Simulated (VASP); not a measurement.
# Pb (Fd-3m) in VASP: further runs, part 2 of 2

VASP 6.6.1. The steps go on from the part before.

## Step 3: Single point, PBE

This run uses another cell than the first one, of 27.04 Å³/atom.

The input, INCAR:

```
PREC = Accurate
ENCUT = 520
EDIFF = 1E-6
ISMEAR = -1
SIGMA = 0.05
LREAL = F
LASPH = T
NELM = 60
ALGO = Normal
ISIF = 2
LWAVE = F
LCHARG = F
GGA = PE
NBANDS = 21
```

The input, KPOINTS:

```
regular mesh
0
Gamma
  11 11 11
```

The input, POSCAR:

```
Pb
1.0
    0.0000000000      3.0013701249      3.0013701249
    3.0013701249      0.0000000000      3.0013701249
    3.0013701249      3.0013701249      0.0000000000
Pb
2
Direct
    0.0000000000      0.0000000000      0.0000000000
    0.2500000000      0.2500000000      0.2500000000
```

Potentials or basis: VASP PAW PBE potentials, release 64 (Pb_d).

Run with:

```bash
> cat potpaw_PBE.64/Pb_d/POTCAR > POTCAR
> mpirun -np 1 vasp_std > vasp.out
```

OUTCAR:

```text
PREC = Accurate
   ENCUT = 520
   EDIFF = 1E-6
   ISMEAR = -1
   LREAL = F
   LASPH = T
   NELM = 60
   ISIF = 2
   GGA = PE

 ion  position               nearest neighbor table
   1  0.000  0.000  0.000-   2 2.60   2 2.60   2 2.60   2 2.60
   2  0.250  0.250  0.250-   1 2.60   1 2.60   1 2.60   1 2.60

  LATTYP: Found a face centered cubic cell.
 ALAT       =     6.0027402498

  Lattice vectors:

 A1 = (   0.0000000000,   3.0013701249,   3.0013701249)
 A2 = (   3.0013701249,   0.0000000000,   3.0013701249)
 A3 = (   3.0013701249,   3.0013701249,   0.0000000000)

Analysis of symmetry for initial positions (statically):
=====================================================================
 Subroutine PRICEL returns:
 Original cell was already a primitive cell.

 Routine SETGRP: Setting up the symmetry group for a
 face centered cubic supercell.

 Subroutine GETGRP returns: Found 48 space group operations
 (whereof 24 operations were pure point group operations)
 out of a pool of 48 trial point group operations.

[... 157 lines left out ...]
  ext. energy  EPLUGINS =         0.00000000
  ---------------------------------------------------
  free energy    TOTEN  =        -3.97957249 eV

  energy without entropy =       -3.97855374  energy(sigma->0) =       -3.97906311

 E-fermi :   9.3424     XC(G=0): -10.3438

 val. band max:        9.3365698847   @ k =   0.1818   0.0000   0.0000
 cond. band min:       9.4772634460   @ k =   0.3636   0.3636   0.0000
 fundamental gap:      0.1406935613
 Fermi energy:         9.3423656811

 k-point     1 :       0.0000    0.0000    0.0000
  band No.  band energies     occupation
      1      -9.6633      2.00000
      2      -9.6633      2.00000
      3      -9.6633      2.00000
      4      -9.5023      2.00000
      5      -9.5023      2.00000
      6      -8.3820      2.00000
[... 565 lines left out ...]
     20      16.9973      0.00000
     21      18.1747      0.00000

 [... further k-points ...]

------------------------ aborting loop because EDIFF is reached ----------------------------------------

  FORCE on cell =-STRESS in cart. coord.  units (eV):
  Direction    XX          YY          ZZ          XY          YZ          ZX
  --------------------------------------------------------------------------------------
  -------------------------------------------------------------------------------------
  Total       13.4640086     13.4640086     13.4640086      0.0000000      0.0000000      0.0000000
  in kB      398.9296349    398.9296349    398.9296349      0.0000000      0.0000000      0.0000000
  external PRESSURE =     398.9296349 kB  Pullay stress =       0.0000000 kB

 VOLUME and BASIS-vectors are now :
 -----------------------------------------------------------------------------
  energy-cutoff  :      520.00
  volume of cell :       54.07
      direct lattice vectors                 reciprocal lattice vectors
     0.000000000  3.001370125  3.001370125    -0.166590583  0.166590583  0.166590583
     3.001370125  0.000000000  3.001370125     0.166590583 -0.166590583  0.166590583
     3.001370125  3.001370125  0.000000000     0.166590583  0.166590583 -0.166590583

 POSITION                                       TOTAL-FORCE (eV/Angst)
 -----------------------------------------------------------------------------------
      0.00000      0.00000      0.00000         0.000000      0.000000     -0.000000
      1.50069      1.50069      1.50069         0.000000     -0.000000      0.000000
 -----------------------------------------------------------------------------------
    total drift:                               -0.000000      0.000000      0.000000

  FREE ENERGIE OF THE ION-ELECTRON SYSTEM (eV)
  ---------------------------------------------------
  free  energy   TOTEN  =        -3.9795724854 eV

  energy  without entropy=       -3.9785537407  energy(sigma->0) =       -3.97906311
```

OSZICAR:

```text
N       E                     dE             d eps       ncg     rms          rms(c)
DAV:   1     0.305671483574E+03    0.30567E+03   -0.14232E+04  2357   0.169E+03
DAV:   2     0.180552942410E+02   -0.28762E+03   -0.28128E+03  2362   0.421E+02
DAV:   3    -0.334394178854E+01   -0.21399E+02   -0.21226E+02  2865   0.146E+02
DAV:   4    -0.407036975429E+01   -0.72643E+00   -0.72600E+00  2807   0.290E+01
DAV:   5    -0.411041568581E+01   -0.40046E-01   -0.40045E-01  3456   0.622E+00    0.280E+00
DAV:   6    -0.401990304053E+01    0.90513E-01   -0.50103E-02  3327   0.335E+00    0.157E+00
DAV:   7    -0.397803839607E+01    0.41865E-01   -0.57846E-02  3207   0.323E+00    0.192E-01
DAV:   8    -0.397938032807E+01   -0.13419E-02   -0.62431E-03  3195   0.901E-01    0.511E-02
DAV:   9    -0.397956426151E+01   -0.18393E-03   -0.34286E-04  2731   0.242E-01    0.188E-02
DAV:  10    -0.397957334774E+01   -0.90862E-05   -0.25526E-05  3020   0.527E-02    0.541E-03
DAV:  11    -0.397957248540E+01    0.86234E-06   -0.33267E-06  2295   0.135E-02
   1 F= -.39795725E+01 E0= -.39790631E+01  d E =-.101874E-02
```

stdout:

```text
POSCAR found type information on POSCAR Pb
 POSCAR found :  1 types and       2 ions
 scaLAPACK will be used
 LDA part: xc-table for (Slater+PW92), standard interpolation
 POSCAR, INCAR and KPOINTS ok, starting setup
 FFT: planning ... GRIDC
 FFT: planning ... GRID_SOFT
 FFT: planning ... GRID
 WAVECAR not read
 entering main loop
```

It took 45 s on 1 thread of Intel Xeon 6975P-C (Granite Rapids), shared host; peak memory 0.19 GiB.

Results:

- Free energy: -3.9796 eV
- Pressure: 39.9 GPa
- Band gap on the k mesh: zero (bands 14 and 15 overlap by 1.16 eV)

Caveat: the cell stands under pressure; spin-orbit coupling is left out, which moves the levels of the heavy elements.

## Step 4: Single point, PBE

This run uses another cell than the first one, of 31.15 Å³/atom.

The input, INCAR:

```
SYSTEM = Pb
PREC = Accurate ; ENCUT = 520
EDIFF = 1E-6 ; ISMEAR = -1
SIGMA = 0.05 ; LREAL = .FALSE.
LASPH = .TRUE. ; NELM = 80
ALGO = Normal ; ISIF = 2
LWAVE = .FALSE. ; LCHARG = .TRUE.
GGA = PE ; LELF = .TRUE.
LVHAR = .TRUE. ; NBANDS = 21
```

The input, KPOINTS:

```
regular mesh
0
G
  11 11 11
  0 0 0
```

The input, POSCAR:

```
Pb
1.0
    0.0000000000      3.1464606962      3.1464606962
    3.1464606962      0.0000000000      3.1464606962
    3.1464606962      3.1464606962      0.0000000000
Pb
2
Direct
    0.0000000000      0.0000000000      0.0000000000
    0.2500000000      0.2500000000      0.2500000000
```

Run with:

```bash
> cat potpaw_PBE.64/Pb_d/POTCAR > POTCAR
> mpirun -np 1 vasp_std > vasp.out
```

Run time: 64 s. Hardware: 1 thread of Intel Xeon 6975P-C (Granite Rapids), shared host; peak memory 0.22 GiB.

Results (log left out):

- Free energy: -5.4632 eV
- Pressure: 19.9 GPa
- Band gap on the k mesh: zero (bands 14 and 15 overlap by 1.29 eV)

Levels at points of the mesh, in eV from the Fermi level:
```
           k point  band 12  band 13  band 14  band 15  band 16  band 17
(0.00, 0.00, 0.00)    -2.41     0.48     0.48     0.48     2.49     2.49
```

Caveat: the cell stands under pressure; spin-orbit coupling is left out, which moves the levels of the heavy elements.

## Step 5: Single point, PBE

This run uses another cell than the first one, of 43.94 Å³/atom.

The input, INCAR:

```
SYSTEM = Pb
ALGO = Normal
EDIFF = 1E-6
ENCUT = 520
GGA = PE
ISIF = 2
ISMEAR = -1
LASPH = .True.
LCHARG = .True.
LELF = .True.
LREAL = .False.
LVHAR = .True.
LWAVE = .False.
NBANDS = 21
NELM = 80
PREC = Accurate
SIGMA = 0.05
```

The input, KPOINTS:

```
k-points
0
Gamma
  11 11 11
  0 0 0
```

The input, POSCAR:

```
Pb
1.0
    0.0000000000      3.5287497849      3.5287497849
    3.5287497849      0.0000000000      3.5287497849
    3.5287497849      3.5287497849      0.0000000000
Pb
2
Direct
    0.0000000000      0.0000000000      0.0000000000
    0.2500000000      0.2500000000      0.2500000000
```

Run with:

```bash
> cat potpaw_PBE.64/Pb_d/POTCAR > POTCAR
> mpirun -np 1 vasp_std > vasp.out
```

Wall time 1.9 min (1 thread of Intel Xeon 6975P-C (Granite Rapids), shared host); peak memory 0.27 GiB.

The run converged. Its results:

* Free energy: -6.6070 eV
* Pressure: 0.0 GPa
* Band gap on the k mesh: zero (bands 14 and 15 overlap by 1.02 eV)

Levels at points of the mesh, in eV from the Fermi level:
| k point | band 12 | band 13 | band 14 | band 15 | band 16 | band 17 |
| --- | --- | --- | --- | --- | --- | --- |
| (0.00, 0.00, 0.00) | -4.32 | 0.38 | 0.38 | 0.38 | 2.36 | 2.36 |

Caveat: spin-orbit coupling is left out, which moves the levels of the heavy elements.

## Step 6: Summary

| cell | gap on the mesh (eV) | pressure (GPa) |
| --- | --- | --- |
| a = 4.115 Å, angles 60.0°, 2 atoms | none | 59.8 |
| a = 4.245 Å, angles 60.0°, 2 atoms | none | 39.9 |
| a = 4.450 Å, angles 60.0°, 2 atoms | none | 19.9 |
| a = 4.990 Å, angles 60.0°, 2 atoms | none | 0.0 |

Alike in all rows: task single point; level PBE; potentials or basis VASP PAW PBE potentials, release 64 (Pb_d); no spin polarisation; k mesh 11 × 11 × 11; cutoff (eV) 520; smearing fermi-dirac 0.05 eV.

Caveats: spin-orbit coupling is left out, which moves the levels of the heavy elements; the cell stands under pressure (at least some runs).

Total energies depend on the potentials used, so only differences within one code and one set of settings carry meaning.

The gap in the log of VASP goes by the Fermi energy; the results here count the filled bands.